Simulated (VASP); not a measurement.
Wanted: the native input for a VASP 6.6.1 run.

* Task: single point
* Functional: PBE
* Potentials or basis: VASP PAW PBE potentials, release 64 (Zr_sv, C)
* Cutoff: 600 eV
* k mesh: 16 × 16 × 16
* Occupations: gaussian, width 0.1 eV
* Spin: no spin polarisation
* Dipole correction: no
* Further INCAR settings: ALGO = Normal; EDIFF = 1e-06; NBANDS = 15

The structure of ZrC lies in POSCAR:

```
ZrC
1.0
    0.0000000000      2.3545552772      2.3545552772
    2.3545552772      0.0000000000      2.3545552772
    2.3545552772      2.3545552772      0.0000000000
Zr C
1 1
Direct
    0.0000000000      0.0000000000      0.0000000000
    0.5000000000      0.5000000000      0.5000000000
```

One way to write it, as run:

INCAR

```
SYSTEM = ZrC
PREC = Accurate
ENCUT = 600
EDIFF = 1E-6
ISMEAR = 0
SIGMA = 0.1
LREAL = .False.
LASPH = .True.
NELM = 120
ALGO = Normal
ISIF = 2
LWAVE = .False.
LCHARG = .False.
GGA = PE
NBANDS = 15
GGA_COMPAT = .False.
```

KPOINTS

```
Automatic mesh
0
Gamma
  16 16 16
  0 0 0
```

Potentials or basis: VASP PAW PBE potentials, release 64 (Zr_sv, C).

The run is started by

```bash
$ cat potpaw_PBE.64/Zr_sv/POTCAR potpaw_PBE.64/C/POTCAR > POTCAR
$ mpirun -np 1 vasp_std > vasp.out
```

Results of the run:

- Pressure: 0.1 GPa
- Band gap on the k mesh: zero (bands 8 and 9 overlap by 1.30 eV)

Run time: 63 s on 1 thread of Intel(R) Xeon(R) Processor (Emerald Rapids), on a shared host, peak memory 0.21 GiB.
